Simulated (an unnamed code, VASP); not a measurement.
## One calculation of MoS2, two programs

File INCAR:

```
SYSTEM = MoS2
  PREC = Accurate
  ENCUT = 520
  EDIFF = 1E-6
  ISMEAR = 0
  SIGMA = 0.05
  LREAL = .FALSE.
  LASPH = .TRUE.
  NELM = 60
  ALGO = Normal
  ISIF = 2
  LWAVE = .FALSE.
  LCHARG = .FALSE.
  GGA = PE
  IVDW = 12
  NBANDS = 35
```

The input KPOINTS:

```
Automatic mesh
0
G
  12 12 4
  0 0 0
```

Contents of POSCAR:

```
MoS2
1.0
    2.9919000000      0.0000000000      0.0000000000
   -1.4959500000      2.5910614056      0.0000000000
    0.0000000000      0.0000000000     11.6603000000
Mo S
2 4
Direct
    0.6666666667      0.3333333333      0.2501439769
    0.3333333333      0.6666666667      0.7498560231
    0.3333333333      0.6666666667      0.3795985159
    0.6666666667      0.3333333333      0.8793132861
    0.3333333333      0.6666666667      0.1206867139
    0.6666666667      0.3333333333      0.6204014841
```

Input for the unnamed code:

```yaml
crystal:
  lattice:
    - [2.9919, 0.0, 0.0]
    - [-1.49595, 2.5910614056, 0.0]
    - [0.0, 0.0, 11.6603]
  atoms:
    - { symbol: Mo, position: [0.6666666667, 0.3333333333, 0.2501439769] }
    - { symbol: Mo, position: [0.3333333333, 0.6666666667, 0.7498560231] }
    - { symbol: S, position: [0.3333333333, 0.6666666667, 0.3795985159] }
    - { symbol: S, position: [0.6666666667, 0.3333333333, 0.8793132861] }
    - { symbol: S, position: [0.3333333333, 0.6666666667, 0.1206867139] }
    - { symbol: S, position: [0.6666666667, 0.3333333333, 0.6204014841] }
basis:
  ecutwfc: 420
kpoints:
  mp_grid: { grid: [12, 12, 4] }
hamiltonian:
  xc: pbe
  pseudopotentials: { kind: paw, paw: { folder: soft_1 } }
  dispersion: d3bj
scf:
  occupations: { method: gaussian, width: 0.05 }
output:
  forces: true
  stress: true
  eigenvalues: true
```

Alike in both runs: task single point; functional PBE; dispersion D3(BJ); k mesh 12 × 12 × 4; occupations gaussian, width 0.05 eV; no spin polarisation.

```csv
,VASP,unnamed code
version,VASP 6.6.1,unnamed code
potentials or method,"VASP PAW PBE potentials, release 64 (Mo_sv, S)","scalar-relativistic, plane waves, PAW"
plane-wave cutoff (eV),520,420
valence electrons in the cell,52,52
```

The unnamed code gave:

- gap on the k mesh at the Fermi level (eV): 0.67
- least direct gap on the mesh (eV): 2.13
- rms of the force components (eV/Å): 1.195

Estimate VASP's values.

gap on the k mesh at the Fermi level (eV): 0.69; least direct gap on the mesh (eV): 2.14; rms of the force components (eV/Å): 1.179.

Atom by atom the forces differ by 0.015 eV/Å (rms over components).

Run times:

- unnamed code: 3.5 s of wall time on 4 threads of an Arm Neoverse V1, started by `dft run input.yaml --threads 4 --pin off --max-ram 8192MiB --backend cpu --events-out ev --progress --plain --runs-dir out`.

Each time is that of a single run on a host shared with other jobs, which can slow it. A time includes anything else that the run computed. The unnamed code was a development build. These times show the scale of the cost.
